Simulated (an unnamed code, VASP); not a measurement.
**BaO in VASP and in the unnamed code**

The input POSCAR:

```
BaO
1.0
    0.0000000000      2.7500000000      2.7500000000
    2.7500000000      0.0000000000      2.7500000000
    2.7500000000      2.7500000000      0.0000000000
Ba O
1 1
Direct
    0.0000000000      0.0000000000      0.0000000000
    0.5000000000      0.5000000000      0.5000000000
```

The input INCAR.step1:

```
SYSTEM = BaO
ALGO = Normal
EDIFF = 1E-5
ENCUT = 1480
GGA = PE
GGA_COMPAT = .FALSE.
ISMEAR = 0
LASPH = .TRUE.
LCHARG = .FALSE.
LREAL = .FALSE.
LWAVE = .TRUE.
NBANDS = 15
NELM = 120
PREC = Accurate
SIGMA = 0.01
```

INCAR.step2

```
SYSTEM = BaO
ALGO = Normal
EDIFF = 1E-6
ENCUT = 1480
GGA_COMPAT = .FALSE.
ISIF = 2
ISMEAR = 0
ISTART = 1
LASPH = .TRUE.
LCHARG = .FALSE.
LMIXTAU = .TRUE.
LREAL = .FALSE.
LWAVE = .FALSE.
METAGGA = R2SCAN
NBANDS = 15
NELM = 120
PREC = Accurate
SIGMA = 0.01
```

The input KPOINTS:

```
k-points
0
G
  8 8 8
  0 0 0
```

The input input.yaml:

```yaml
crystal:
  lattice:
    - [0.0, 2.75, 2.75]
    - [2.75, 0.0, 2.75]
    - [2.75, 2.75, 0.0]
  atoms:
    - { symbol: Ba, position: [0.0, 0.0, 0.0] }
    - { symbol: O, position: [0.5, 0.5, 0.5] }
kpoints:
  mp_grid: { grid: [8, 8, 8] }
  band_path:
    path:
      - [0.0, 0.0, 0.0]
      - [0.5, 0.0, 0.5]
      - [0.625, 0.25, 0.625]
      - [0.375, 0.375, 0.75]
      - [0.5, 0.5, 0.5]
      - [0.5, 0.25, 0.75]
      - [0.0, 0.5, 0.5]
    npoints: 1
hamiltonian:
  xc: r2scan
scf:
  occupations: { method: fixed }
  n_extra_bands: 4
output:
  forces: true
  stress: true
  eigenvalues: true
  write_density: true
  write_potential: true
  elf: true
  volumetric_format: npy
```

Alike in both runs: functional r2SCAN; k mesh 8 × 8 × 8; no spin polarisation.

```csv
,VASP,unnamed code
version,VASP 6.6.1,unnamed code
potentials or method,"VASP PAW PBE potentials, release 64 (Ba_sv, O_h)",unnamed-code PAW
plane-wave cutoff (eV),1480,500
occupations,"gaussian, width 0.01 eV",fixed
valence electrons in the cell,16,16
task,single point,band structure
```

```csv
,VASP,unnamed code,unnamed code less VASP
gap on the k mesh at the Fermi level (eV),2.23,2.29,+0.060
least direct gap on the mesh (eV),2.23,2.29,+0.060
pressure (GPa),3.7,1.9,-1.79
```

VASP's potentials were made for PBE, not for r2SCAN.

Spin-orbit coupling is off throughout.

Time and hardware:

- unnamed code: 1.4 s of wall time on 2 threads of an AMD EPYC 7R13 (Zen 3), started by `dft run input.yaml --threads 2 --pin off --max-ram 18432MiB --backend cpu --events-out ev --progress --plain --runs-dir out`.

Each time is that of a single run on a host shared with other jobs, which can slow it. A run may also have computed things that aren't shown. The unnamed code was a development build.
